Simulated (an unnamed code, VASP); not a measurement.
Ti2H3: VASP beside the unnamed code

```
Ti H
1.0
     3.00426    0.00000    0.00000
    -1.50213    2.60177    0.00000
     0.00000    0.00000    5.14906
Ti H
2 3
Direct
  0.33333 0.66667 0.23709
  0.66667 0.33333 0.76291
  0.00000 0.00000 0.00000
  0.33333 0.66667 0.61276
  0.66667 0.33333 0.38724
```

Alike in both runs: functional PBE; k mesh 6 × 6 × 4; occupations gaussian, width 0.1 eV; no spin polarisation.

The unnamed code relaxed the structure, and its values are those at the end. VASP's run is a single point on that final structure, the one shown.

|  | VASP | unnamed code |
| --- | --- | --- |
| version | VASP 6.6.1 | unnamed code |
| potentials or method | VASP PAW PBE potentials, release 64 (Ti_sv, H), cutoff 520 eV | scalar-relativistic, plane waves, PAW |
| valence electrons in the cell | 27 | 27 |

```csv
,VASP,unnamed code,unnamed code less VASP
gap on the k mesh at the Fermi level (eV),none,none,-
pressure (GPa),-0.2,-0.2,+0.07
rms of the force components (eV/Å),0.015,0.011,-0.0035
```

A gap of «none» marks a metal or a gap that the smearing closes.

The k mesh is coarse, so the values compare programs but aren't converged.

Time and hardware:

- unnamed code: 10 s of wall time on 1 thread of an Intel Xeon 6975P-C (Granite Rapids), started by `dft run input.yaml --threads 1 --pin off --max-ram 2560MiB --backend cpu --events-out ev --progress --plain --runs-dir out`.

Each time is that of a single run on a host shared with other jobs, which can slow it. The unnamed code's time covers its whole relaxation, of 13 steps. The unnamed code was a development build. These times show the scale of the cost.
